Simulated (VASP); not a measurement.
# Mn8Al7 (P1) in VASP: single point with r2SCAN

Aim: the single point of Mn8Al7 with r2SCAN.

Program: VASP 6.6.1. These are calculated values, not measurements. Logs are shortened: lines on timing, memory, paths and dates and some standing lists are left out, and cuts for length are marked.

**1. The cell of the first run**

The typed cell holds 15 atoms: a = 5.716 Å, b = 5.716 Å, c = 5.716 Å, α = 90.00°, β = 90.00°, γ = 90.00°.

**2. Single point, r2SCAN, collinear spin, ferrimagnetic start**

POSCAR reads:

```
Mn8Al7
1.0
    5.7162810000      0.0000000000      0.0000000000
    0.0000000000      5.7162810000      0.0000000000
    0.0000000000      0.0000000000      5.7162810000
Al Mn
7 8
Direct
    0.2460368000      0.2486680000      0.2444390000
    0.2419071000      0.2558472000      0.7472695000
    0.0015422000      0.5000745000      0.9948207000
    0.0080578000      0.4999305000      0.5042918000
    0.2479593000      0.7430268000      0.7485311000
    0.7479082000      0.2428416000      0.2502987000
    0.7435409000      0.7483291000      0.7520372000
    0.9921339000      0.9981108000      0.5028993000
    0.2443092000      0.7448140000      0.2574321000
    0.4960298000      0.0045892000      0.9992725000
    0.4958437000      0.0042473000      0.4973295000
    0.7493827000      0.2418043000      0.7437617000
    0.4926540000      0.5086181000      0.9973083000
    0.7550427000      0.7484911000      0.2533939000
    0.5060519000      0.4993679000      0.4922530000
```

INCAR.step1 reads:

```
  ALGO = Normal
  EDIFF = 1E-5
  ENCUT = 550
  GGA = PE
  GGA_COMPAT = F
  ISMEAR = -1
  ISPIN = 2
  LASPH = T
  LCHARG = F
  LMAXMIX = 4
  LREAL = F
  LWAVE = T
  MAGMOM = 0 0 0 0 0 0 0 -5 5 5 5 5 -5 5 5
  NBANDS = 80
  NELM = 200
  PREC = Accurate
  SIGMA = 0.1
```

INCAR.step2 reads:

```
  ALGO = Normal
  EDIFF = 1E-6
  ENCUT = 550
  GGA_COMPAT = F
  ISIF = 2
  ISMEAR = -1
  ISPIN = 2
  ISTART = 1
  LASPH = T
  LCHARG = F
  LMAXMIX = 4
  LMIXTAU = T
  LORBIT = 11
  LREAL = F
  LWAVE = F
  MAGMOM = 0 0 0 0 0 0 0 -5 5 5 5 5 -5 5 5
  METAGGA = R2SCAN
  NBANDS = 80
  NELM = 200
  PREC = Accurate
  SIGMA = 0.1
```

KPOINTS reads:

```
k-points
0
Gamma
  1 1 1
```

Potentials or basis: VASP PAW PBE potentials, release 64 (Al, Mn_pv).

On the command line:

```bash
$ cat potpaw_PBE.64/Al/POTCAR potpaw_PBE.64/Mn_pv/POTCAR > POTCAR
$ cp INCAR.step1 INCAR
$ mpirun -np 1 vasp_gam > vasp.out
$ cp INCAR.step2 INCAR
$ mpirun -np 1 vasp_gam > vasp.out
```

OUTCAR:

```text
EDIFF = 1E-6
   ENCUT = 550
   ISIF = 2
   ISMEAR = -1
   ISPIN = 2
   ISTART = 1
   LASPH = T
   LORBIT = 11
   LREAL = F
   METAGGA = R2SCAN
   NELM = 200
   PREC = Accurate

 ion  position               nearest neighbor table
   1  0.246  0.249  0.244-  10 2.44   3 2.46  11 2.47   4 2.47  13 2.49  15 2.50   8 2.52   9 2.84
                             2 2.84   6 2.85   6 2.87   2 2.87   9 2.88
   2  0.242  0.256  0.747-   4 2.38   3 2.42   8 2.48  13 2.49  11 2.49  10 2.50  15 2.52   5 2.79
                            12 2.82   1 2.84   1 2.87  12 2.90   5 2.93
   3  0.002  0.500  0.995-   2 2.42   5 2.43   1 2.46   7 2.47   9 2.48  14 2.49  12 2.51   6 2.53
                             4 2.80  13 2.81  13 2.91   4 2.91
   4  0.008  0.500  0.504-   2 2.38   5 2.40   9 2.40   1 2.47  14 2.48  12 2.50   7 2.51   6 2.55
                             3 2.80  15 2.85   8 2.85   8 2.87  15 2.87   3 2.91
   5  0.248  0.743  0.749-   4 2.40  13 2.40   3 2.43   8 2.50  15 2.50  11 2.51  10 2.51   2 2.79
                             9 2.81   7 2.83   7 2.88   9 2.91   2 2.93
   6  0.748  0.243  0.250-  11 2.44  15 2.44  10 2.45   8 2.45   3 2.53   4 2.55  13 2.56  12 2.82
                            14 2.83   1 2.85   1 2.87  14 2.89  12 2.90
   7  0.744  0.748  0.752-  13 2.43  15 2.46   8 2.47   3 2.47  10 2.48  11 2.50   4 2.51  12 2.82
                             5 2.83  14 2.85  14 2.87   5 2.88  12 2.90
   8  0.992  0.998  0.503-  12 2.40  14 2.43   6 2.45   7 2.47   9 2.48   2 2.48   5 2.50   1 2.52
                            11 2.84   4 2.85   4 2.87  11 2.88
   9  0.244  0.745  0.257-   4 2.40  15 2.45  13 2.46   3 2.48   8 2.48  11 2.48  10 2.54  14 2.80
                             5 2.81   1 2.84   1 2.88   5 2.91  14 2.92
  10  0.496  0.005  0.999-   1 2.44   6 2.45  12 2.46   7 2.48   2 2.50   5 2.51  14 2.54   9 2.54
                            13 2.84  11 2.85  11 2.87  13 2.88
  11  0.496  0.004  0.497-  12 2.43   6 2.44   1 2.47   9 2.48   2 2.49   7 2.50  14 2.51   5 2.51
                            15 2.83   8 2.84  10 2.85  10 2.87   8 2.88  15 2.89
  12  0.749  0.242  0.744-   8 2.40  11 2.43  10 2.46  15 2.48   4 2.50   3 2.51  13 2.57   2 2.82
                             6 2.82   7 2.82   6 2.90   7 2.90   2 2.90
  13  0.493  0.509  0.997-   5 2.40   7 2.43   9 2.46   2 2.49   1 2.49  14 2.50   6 2.56  12 2.57
                             3 2.81  15 2.83  10 2.84  10 2.88  15 2.89   3 2.91
  14  0.755  0.748  0.253-   8 2.43  15 2.43   4 2.48   3 2.49  13 2.50  11 2.51  10 2.54   9 2.80
                             6 2.83   7 2.85   7 2.87   6 2.89   9 2.92
  15  0.506  0.499  0.492-  14 2.43   6 2.44   9 2.45   7 2.46  12 2.48   5 2.50   1 2.50   2 2.52
                            13 2.83  11 2.83   4 2.85   4 2.87  11 2.89  13 2.89

  LATTYP: Found a simple cubic cell.
 ALAT       =     5.7162810000

  Lattice vectors:

 A1 = (   5.7162810000,   0.0000000000,   0.0000000000)
 A2 = (   0.0000000000,   5.7162810000,   0.0000000000)
 A3 = (   0.0000000000,   0.0000000000,   5.7162810000)

Analysis of symmetry for initial positions (statically):
=====================================================================
 Subroutine PRICEL returns:
 Original cell was already a primitive cell.

 Routine SETGRP: Setting up the symmetry group for a
 simple cubic supercell.

 Subroutine GETGRP returns: Found  1 space group operations
 (whereof  1 operations were pure point group operations)
 out of a pool of 48 trial point group operations.

The static configuration has the point symmetry C_1 .

Analysis of symmetry for dynamics (positions and initial velocities):
=====================================================================
 Subroutine PRICEL returns:
 Original cell was already a primitive cell.

 Routine SETGRP: Setting up the symmetry group for a
 simple cubic supercell.

 Subroutine GETGRP returns: Found  1 space group operations
 (whereof  1 operations were pure point group operations)
 out of a pool of 48 trial point group operations.

The dynamic configuration has the point symmetry C_1 .

Analysis of structural, dynamic, and magnetic symmetry:
=====================================================================
 Subroutine PRICEL returns:
 Original cell was already a primitive cell.

 Routine SETGRP: Setting up the symmetry group for a
 simple cubic supercell.

 Subroutine GETGRP returns: Found  1 space group operations
 (whereof  1 operations were pure point group operations)
 out of a pool of 48 trial point group operations.

The overall configuration has the point symmetry C_1 .

 Subroutine INISYM returns: Found  1 space group operations
 (whereof  1 operations are pure point group operations),
 and found     1 'primitive' translations

----------------------------------------------------------------------------------------

                                     Primitive cell

  volume of cell :     186.7844

  direct lattice vectors                    reciprocal lattice vectors
     5.716281000  0.000000000  0.000000000     0.174938916  0.000000000  0.000000000
     0.000000000  5.716281000  0.000000000     0.000000000  0.174938916  0.000000000
     0.000000000  0.000000000  5.716281000     0.000000000  0.000000000  0.174938916
[... 85 lines left out ...]
   NELM   =    200;   NELMIN=  2; NELMDL=  0     # of ELM steps
   EDIFF  = 0.1E-05   stopping-criterion for ELM
   LREAL  =      F    real-space projection
   EDIFFG = 0.1E-04   stopping-criterion for IOM
   NSW    =      0    number of steps for IOM
   IBRION =     -1    ionic relax: 0-MD 1-quasi-New 2-CG
   NFREE  =      0    steps in history (QN), initial steepest desc. (CG)
   ISIF   =      2    stress and relaxation
   ISYM   =      2    0-nonsym 1-usesym 2-fastsym
   POTIM  = 0.5000    time-step for ionic-motion
   TEBEG  =    0.0;   TEEND  =   0.0 temperature during run
   PSTRESS=    0.0 pullay stress
   NELECT =     125.0000    total number of electrons
   NUPDOWN=      -1.0000    fix difference up-down
   EMIN   =  10.00;   EMAX   =-10.00  energy-range for DOS
   EFERMI =   0.00;   METHOD = LEGACY
   ISMEAR =    -1;   SIGMA  =   0.10  broadening in eV -4-tet -1-fermi 0-gaus
   EFERMI_NEDOS =   21; number of points for ismear=-14 and -15
   IALGO  =     38    algorithm
   IMIX   =      4    mixing-type and parameters
     AMIX     =   0.40;   BMIX     =  1.00
     AMIX_MAG =   1.60;   BMIX_MAG =  1.00
  volume/ion in A,a.u.               =      12.45        84.03
  Fermi-wavevector in a.u.,A,eV,Ry     =   1.431961  2.706014 27.898923  2.050513
  Thomas-Fermi vector in A             =   2.551641
   LORBIT       =     11    0 simple, 1 ext, 2 COOP (PROOUT), +10 PAW based schemes
   METAGGA = R2SCAN    functional components
   LHFCALC =     F    Hartree Fock is set to
   AEXX    =    0.0000 exact exchange contribution
   IVDW    =     0    specifies the selected vdW correction
   LEPSILON=     F    determine dielectric tensor
   LRPA    =     F    only Hartree local field effects (RPA)
 spin polarized calculation
  energy-cutoff  :      550.00
  volume of cell :      186.78
 maximum number of plane-waves:      2725
 NGX is ok and might be reduce to    42
   NGX = 21   NGY = 21   NGZ = 21

 number of electron     124.9999992 magnetization       6.8702576

 Free energy of the ion-electron system (eV)
  ---------------------------------------------------
  ext. energy  EPLUGINS =         0.00000000
  ---------------------------------------------------
  free energy    TOTEN  =      -165.22678730 eV

  energy without entropy =     -165.09116538  energy(sigma->0) =     -165.15897634

 E-fermi :   9.4227     XC(G=0): -13.1178

 val. band max:        9.1899613001   @ k =   0.0000   0.0000   0.0000
 cond. band min:       9.6184474973   @ k =   0.0000   0.0000   0.0000
 fundamental gap:      0.4284861971
 Fermi energy:         9.4226934444

 spin component 1

 k-point     1 :       0.0000    0.0000    0.0000
  band No.  band energies     occupation
      1     -42.5586      1.00000
      2     -42.4982      1.00000
      3     -42.4925      1.00000
      4     -42.4404      1.00000
      5     -42.3166      1.00000
      6     -42.2294      1.00000
[... 66 lines left out ...]
     73      11.1581      0.00000
     74      11.2107      0.00000
 Fermi energy:         9.4226934444

 spin component 2

 k-point     1 :       0.0000    0.0000    0.0000
  band No.  band energies     occupation
      1     -42.7868      1.00000
      2     -42.6318      1.00000
      3     -42.5582      1.00000
      4     -42.5090      1.00000
      5     -42.3500      1.00000
      6     -42.2591      1.00000
[... 66 lines left out ...]
     73      11.8337      0.00000
     74      12.1255      0.00000
 [bands above 74 left out]

------------------------ aborting loop because EDIFF is reached ----------------------------------------

  FORCE on cell =-STRESS in cart. coord.  units (eV):
  Direction    XX          YY          ZZ          XY          YZ          ZX
  --------------------------------------------------------------------------------------
  -------------------------------------------------------------------------------------
  Total       32.6399519     39.3141699     34.9965826     -0.7837020      1.3580412      0.2095131
  in kB      279.9750841    337.2243947    300.1895099     -6.7223453     11.6488439      1.7971366
  external PRESSURE =     305.7963296 kB  Pullay stress =       0.0000000 kB

 VOLUME and BASIS-vectors are now :
 -----------------------------------------------------------------------------
  energy-cutoff  :      550.00
  volume of cell :      186.78
      direct lattice vectors                 reciprocal lattice vectors
     5.716281000  0.000000000  0.000000000     0.174938916  0.000000000  0.000000000
     0.000000000  5.716281000  0.000000000     0.000000000  0.174938916  0.000000000
     0.000000000  0.000000000  5.716281000     0.000000000  0.000000000  0.174938916

 POSITION                                       TOTAL-FORCE (eV/Angst)
 -----------------------------------------------------------------------------------
      1.40642      1.42146      1.39728         0.227278     -1.038039      0.212023
      1.38281      1.46249      4.27160         0.810930     -1.395369      0.215075
      0.00882      2.85857      5.68667        -1.135850      0.073749      0.760868
      0.04606      2.85774      2.88267        -1.736952     -0.068444     -0.878512
      1.41741      4.24735      4.27881         0.641198      1.948661     -0.060703
      4.27525      1.38815      1.43078         0.072995     -0.099556     -0.424778
      4.25029      4.27766      4.29886        -0.016357      1.057128     -0.313559
      5.67132      5.70548      2.87471         0.475116     -0.426115     -0.282571
      1.39654      4.25757      1.47155        -0.157866      1.546370     -0.781354
      2.83545      0.02623      5.71212         0.035880     -0.840200     -0.065588
      2.83438      0.02428      2.84288        -0.541516     -0.465870      0.432287
      4.28368      1.38222      4.25155         0.685575      0.001442      1.082042
      2.81615      2.90740      5.70089         0.865334     -0.857981      0.274703
      4.31604      4.27859      1.44847         0.582957      1.053963     -1.025372
      2.89273      2.85453      2.81386        -0.808721     -0.489739      0.855441
 -----------------------------------------------------------------------------------
    total drift:                                0.006580      0.028407     -0.085653

  FREE ENERGIE OF THE ION-ELECTRON SYSTEM (eV)
  ---------------------------------------------------
  free  energy   TOTEN  =      -165.2267873042 eV

  energy  without entropy=     -165.0911653759  energy(sigma->0) =     -165.15897634

 total charge

# of ion       s       p       d       tot
------------------------------------------
    1        0.428   0.511   0.000   0.939
    2        0.428   0.525   0.000   0.953
    3        0.448   0.541   0.000   0.989
    4        0.421   0.542   0.000   0.963
    5        0.435   0.523   0.000   0.958
    6        0.421   0.511   0.000   0.932
    7        0.421   0.522   0.000   0.943
    8        0.413   6.395   5.118  11.925
    9        0.406   6.419   5.007  11.831
   10        0.410   6.406   5.008  11.824
   11        0.366   6.437   5.071  11.873
   12        0.409   6.416   4.985  11.810
   13        0.395   6.455   5.005  11.855
   14        0.414   6.418   4.953  11.785
   15        0.381   6.441   5.100  11.921
--------------------------------------------------
tot          6.195  55.060  40.246 101.501

 magnetization (x)

# of ion       s       p       d       tot
------------------------------------------
    1        0.008   0.015   0.000   0.023
    2        0.011   0.033   0.000   0.044
    3       -0.028  -0.022   0.000  -0.050
    4       -0.023  -0.023   0.000  -0.047
    5        0.017   0.019   0.000   0.036
    6        0.018   0.035   0.000   0.054
    7        0.019   0.018   0.000   0.037
    8       -0.067   0.008  -2.253  -2.313
    9        0.033   0.084   3.177   3.294
   10       -0.067  -0.020  -3.246  -3.333
   11        0.019   0.038   2.715   2.772
   12        0.037   0.065   3.118   3.220
   13       -0.054  -0.073  -3.343  -3.470
   14        0.034   0.094   3.489   3.618
   15       -0.003   0.007   2.222   2.226
--------------------------------------------------
tot         -0.047   0.279   5.879   6.111
```

Wall time 12 min (1 thread of Intel Xeon Platinum 8259CL at 2.50GHz (Skylake/Cascade Lake), shared host); peak memory 0.45 GiB.

Results:

| Property | Result |
| --- | --- |
| Free energy | -165.2268 eV |
| Pressure | 30.6 GPa |
| Largest force | 2.052 eV/Å |
| Net moment | 6.87 μB per cell |
| Site moments | Al +0.02, +0.04, -0.05, +0.05 (each value once); Mn -2.31, +3.29, -3.33, +2.77, +3.22, -3.47, +3.62, +2.23 μB |
| Valence electrons inside the program's atomic spheres | Al 0.94, 0.95, 0.99, 0.96, 0.93 (each value once); Mn 11.93, 11.83, 11.82, 11.87, 11.81, 11.86, 11.79, 11.92 |

Forces in eV/Å, atoms in the order of the input:
```
Al   0.227 -1.038  0.212
Al   0.811 -1.395  0.215
Al  -1.136  0.074  0.761
Al  -1.737 -0.068 -0.879
Al   0.641  1.949 -0.061
Al   0.073 -0.100 -0.425
Al  -0.016  1.057 -0.314
Mn   0.475 -0.426 -0.283
Mn  -0.158  1.546 -0.781
Mn   0.036 -0.840 -0.066
Mn  -0.542 -0.466  0.432
Mn   0.686  0.001  1.082
Mn   0.865 -0.858  0.275
Mn   0.583  1.054 -1.025
Mn  -0.809 -0.490  0.855
```

Levels at points of the mesh, in eV from the Fermi level:
Spin up:
| k point | band 64 | band 65 | band 66 | band 67 | band 68 | band 69 |
| --- | --- | --- | --- | --- | --- | --- |
| (0.00, 0.00, 0.00) | -0.52 | -0.40 | -0.29 | 0.44 | 0.64 | 1.04 |
Spin down:
| k point | band 56 | band 57 | band 58 | band 59 | band 60 | band 61 | band 62 | band 63 |
| --- | --- | --- | --- | --- | --- | --- | --- | --- |
| (0.00, 0.00, 0.00) | -0.71 | -0.57 | -0.52 | -0.23 | 0.20 | 0.35 | 0.46 | 1.06 |

Caveat: the k points lie up to 1.10 Å⁻¹ apart; the PAW data sets were made with another functional, which shifts forces and pressure a little.
